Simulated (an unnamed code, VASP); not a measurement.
This is a calculation of Nb for VASP 6.6.1.

INCAR

```
PREC = Accurate ; ENCUT = 500
EDIFF = 1E-7 ; ISMEAR = -1
SIGMA = 0.05 ; LREAL = False
LASPH = True ; NELM = 120
ALGO = Normal ; ISIF = 3
LWAVE = False ; LCHARG = False
GGA = PS ; IBRION = 2
NSW = 60 ; EDIFFG = -0.01
GGA_COMPAT = False ; NELMIN = 4
```

Contents of KPOINTS:

```
regular mesh
0
Gamma
  11 11 11
```

POSCAR

```
Nb
1.0
   -1.6639500000      1.6639500000      1.6639500000
    1.6639500000     -1.6639500000      1.6639500000
    1.6639500000      1.6639500000     -1.6639500000
Nb
1
Direct
    0.0000000000      0.0000000000      0.0000000000
```

Potentials or basis: VASP PAW PBE potentials, release 64 (Nb_sv).

The run is started by

```console
$ cat potpaw_PBE.64/Nb_sv/POTCAR > POTCAR
$ mpirun -np 1 vasp_std > vasp.out
```

Task: Set up the same calculation for the unnamed code. Potentials there: unnamed-code PAW.

Result: As run (the cutoff follows the program's own potentials):

Contents of input.yaml:

```yaml
crystal:
  lattice:
    - [-1.66395, 1.66395, 1.66395]
    - [1.66395, -1.66395, 1.66395]
    - [1.66395, 1.66395, -1.66395]
  atoms:
    - { symbol: Nb, position: [0.0, 0.0, 0.0] }
hamiltonian:
  xc: pbesol
  pseudopotentials: { kind: paw }
kpoints:
  mp_grid: { grid: [11, 11, 11] }
scf:
  occupations: { method: fermi_dirac, width: 0.05 }
output:
  forces: true
  stress: true
  eigenvalues: true
relax:
  f_tol: 0.01
  max_steps: 40
  cell: { stress_tol: 0.05 }
```

Potentials or basis: unnamed-code PAW.

Command:

```console
$ dft run input.yaml --threads 2 --pin off --max-ram 5632MiB --backend cpu --events-out ev --progress --plain --runs-dir out
```

Both were run:

|  | VASP | unnamed code | unnamed code less VASP |
| --- | --- | --- | --- |
| gap on the k mesh at the Fermi level, each at its own relaxed structure (eV) | none | none | - |
| relaxed volume (Å³/atom) | 17.56 | 17.59 | +0.023 |
| relaxed length of the cell vector where the two differ most in proportion (Å) | 2.836 | 2.838 | +0.0012 |

VASP's potentials were made for PBE, not for PBEsol. A gap of «none» marks a metal or a gap that the smearing closes.

Noted on the unnamed code's run: the plane-wave basis is chosen anew once the cell has moved, so the energies of steps on either side of that aren't comparable.

Cost of the runs:

|  | VASP | unnamed code |
| --- | --- | --- |
| wall time | not given | 3.6 s |
| run on | 1 core | 2 threads |
| processor | Intel Xeon 8259CL | Arm Neoverse N1 |
| launch command | `mpirun -np 1 vasp_std > vasp.out` | `dft run input.yaml --threads 2 --pin off --max-ram 5632MiB --backend cpu --events-out ev --progress --plain --runs-dir out` |

Each time is that of a single run on a shared host, so it is rough. The unnamed code's time covers its whole relaxation, of 5 steps. The unnamed code was a development build. These times show the scale of the cost.
